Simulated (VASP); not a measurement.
A run of VASP 6.6.1 is set up as follows.

File INCAR:

```
PREC = Accurate
ENCUT = 520
EDIFF = 1E-7
ISMEAR = -1
SIGMA = 0.05
LREAL = False
LASPH = True
NELM = 150
ALGO = Normal
ISIF = 2
LWAVE = False
LCHARG = False
MAGMOM = 0.707 0.707 0 0.707 0.707 0 0 0 0 0.424 0.424 0 0 0 0
LORBIT = 11
LSORBIT = True
GGA_COMPAT = False
LORBMOM = True
LMAXMIX = 4
GGA = PE
NBANDS = 72
```

KPOINTS

```
Automatic mesh
0
Gamma
  4 4 3
```

File POSCAR:

```
NiMoIrPdW
1.0
    4.1467000000      0.0000000000      0.0000000000
   -2.0733500000      3.5911500000      0.0000000000
    0.0000000000      0.0000000000      5.4162900000
Ni Mo Pd Ir W
1 1 1 1 1
Direct
    0.0000000000      0.0000000000      0.0222100000
    0.6666700000      0.3333300000      0.4599600000
    0.3333300000      0.6666700000      0.7460100000
    0.3333300000      0.6666700000      0.2564100000
    0.6666700000      0.3333300000      0.9998500000
```

Potentials or basis: VASP PAW PBE potentials, release 64 (Ni, Mo_sv, Pd, Ir, W_sv).

Run with:

```console
$ cat potpaw_PBE.64/Ni/POTCAR potpaw_PBE.64/Mo_sv/POTCAR potpaw_PBE.64/Pd/POTCAR potpaw_PBE.64/Ir/POTCAR potpaw_PBE.64/W_sv/POTCAR > POTCAR
$ mpirun -np 1 vasp_ncl > vasp.out
```

(1) Estimate the pressure.

(2) What does it give for the net moment?

(3) Predict the largest force.

## Answers

(1) 0.2 GPa.

(2) 0.00 μB per cell.

(3) 0.343 eV/Å.

Caveat: the k points lie up to 0.44 Å⁻¹ apart.

The PBE single point with spin-orbit coupling behind this (5 atoms in its input) needed 20 min on one MPI rank of Intel Xeon 8481C. The host was shared with other jobs.
